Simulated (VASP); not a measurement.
TiO2:

```xyz
12
Lattice="6.1536 -1.8835 0.0000 6.1536 1.8835 0.0000 -1.9283 0.0000 6.3290" Properties=species:S:1:pos:R:3 pbc="T T T"
Ti   10.5189    0.0000    1.8329
Ti    1.8562    0.0000    1.7959
Ti   -0.1400    0.0000    4.4961
Ti    8.5226    0.0000    4.5330
O     3.8886    0.0000    1.8569
O     1.9846    0.0000    4.1297
O     8.7534    0.0000    6.2992
O     8.3943    0.0000    2.1993
O    10.3741    0.0000    3.9874
O     1.6255    0.0000    0.0298
O     6.4903    0.0000    4.4721
O     0.0047    0.0000    2.3416
```

Base run:

* Program: VASP 6.6.1
* Functional: r2SCAN
* Potentials or basis: VASP PAW PBE potentials, release 64 (Ti_sv, O)
* Cutoff: 520 eV
* k mesh: 8 × 8 × 4
* Occupations: fermi-dirac, width 0.05 eV
* Spin: no spin polarisation

Its results: band gap on the k mesh 3.13 eV (least direct gap 3.32 eV); pressure -4.6 GPa; largest force 0.118 eV/Å.

Task: The run is repeated on the same cell with these changes: functional from r2SCAN to revPBE; k mesh from 8 × 8 × 4 to 6 × 6 × 3. What comes out?

Result: Band gap on the k mesh 2.78 eV (least direct gap 2.92 eV); pressure 2.4 GPa; largest force 0.142 eV/Å.

Several settings changed at once.

Caveats: the PAW data sets were made with another functional, which shifts forces and pressure a little; the cell stands under tension (at least some runs).

A k mesh can miss the band edges.

Wall-clock times with 12 atoms in the input: revPBE single point, 8.2 min on one MPI rank of Intel Xeon Platinum 8259CL (Skylake/Cascade Lake); r2SCAN single point, 39 min on 4 MPI ranks of virtual AMD Turin. Launch command of the longer: `mpirun -np 4 vasp_std > vasp.out`. Each time covers all that its run computed. The hosts were shared with other jobs, which can slow a run.
